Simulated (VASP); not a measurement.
# ZrTiS3: single point with PBE

The system is ZrTiS3.

```
Zr Ti S
1.0
     4.30664    0.00000    0.00000
     0.00000    4.30664    0.00000
     0.00000    0.00000    5.99377
Zr Ti S
1 1 3
Direct
  0.50000 0.50000 0.59650
  0.00000 0.00000 0.01757
  0.50000 0.00000 0.83643
  0.00000 0.50000 0.83643
  0.00000 0.00000 0.40308
```

The cell was generated, and may not be a known phase.

- Program: VASP 6.6.1
- Task: single point
- Functional: PBE
- Potentials or basis: VASP PAW PBE potentials, release 64 (Zr_sv, Ti_sv, S)
- Cutoff: 500 eV
- k mesh: 4 × 4 × 4
- Occupations: gaussian, width 0.1 eV
- Spin: collinear spin
- Starting moments: [0.0, 1.0, 0.0, 0.0, 0.0] μB
- Dipole correction: no
- Further INCAR settings: ALGO = Normal; EDIFF = 1e-06; NBANDS = 33

| Quantity | Value |
| --- | --- |
| Pressure | -1.0 GPa |
| Largest force | 0.269 eV/Å |
| Net moment | 0.66 μB per cell |
| Site moments | Zr -0.02; Ti +0.58; S -0.01, -0.02 (each value once) μB |
| Valence electrons inside the program's atomic spheres | Zr 9.65; Ti 10.27; S 3.79, 3.70 (each value once) |

Forces on the atoms (eV/Å):
```
Zr   0.000  0.000 -0.011
Ti   0.000  0.000  0.269
S    0.000  0.000 -0.106
S    0.000  0.000 -0.106
S    0.000  0.000 -0.046
```

Stress tensor (GPa, compression positive):
```
-1.19  0.00  0.00
 0.00 -1.19  0.00
 0.00  0.00 -0.64
```

Levels at points of the mesh, in eV from the Fermi level:
Spin up:
```csv
k point,band 19,band 20,band 21,band 22,band 23,band 24
"(0.00, 0.00, 0.00)",-2.37,-2.37,-0.77,-0.02,0.52,0.54
"(0.50, 0.00, 0.00)",-3.13,-3.09,-0.13,0.00,0.22,0.67
"(0.50, 0.50, 0.00)",-2.76,-2.18,-0.22,0.01,0.03,0.03
"(0.00, 0.00, 0.50)",-1.85,-1.85,-0.70,-0.14,0.42,1.46
"(0.50, 0.00, 0.50)",-2.68,-2.60,-0.07,0.06,0.40,0.41
"(0.50, 0.50, 0.50)",-2.76,-2.18,-0.37,0.09,0.09,0.67
```
Spin down:
```
           k point  band 18  band 19  band 20  band 21  band 22  band 23  band 24  band 25
(0.00, 0.00, 0.00)    -2.87    -2.28    -2.28    -0.28    -0.03     0.48     1.08     1.15
(0.50, 0.00, 0.00)    -3.38    -3.07    -3.04     0.04     0.48     0.63     0.73     1.09
(0.50, 0.50, 0.00)    -3.58    -2.67    -2.17     0.13     0.27     0.38     0.38     1.27
(0.00, 0.00, 0.50)    -3.31    -1.82    -1.82    -0.19    -0.18     0.94     1.58     1.66
(0.50, 0.00, 0.50)    -3.14    -2.67    -2.58     0.12     0.40     0.61     0.67     0.94
(0.50, 0.50, 0.50)    -2.97    -2.67    -2.16     0.18     0.46     0.46     0.57     0.85
```

Wall time 3.3 min on 1 thread of Oxide Virtual Turin-like Processor, on a shared host, peak memory 0.26 GiB.

Caveat: the k points lie up to 0.36 Å⁻¹ apart; a moment this small can come from the mesh or the smearing.
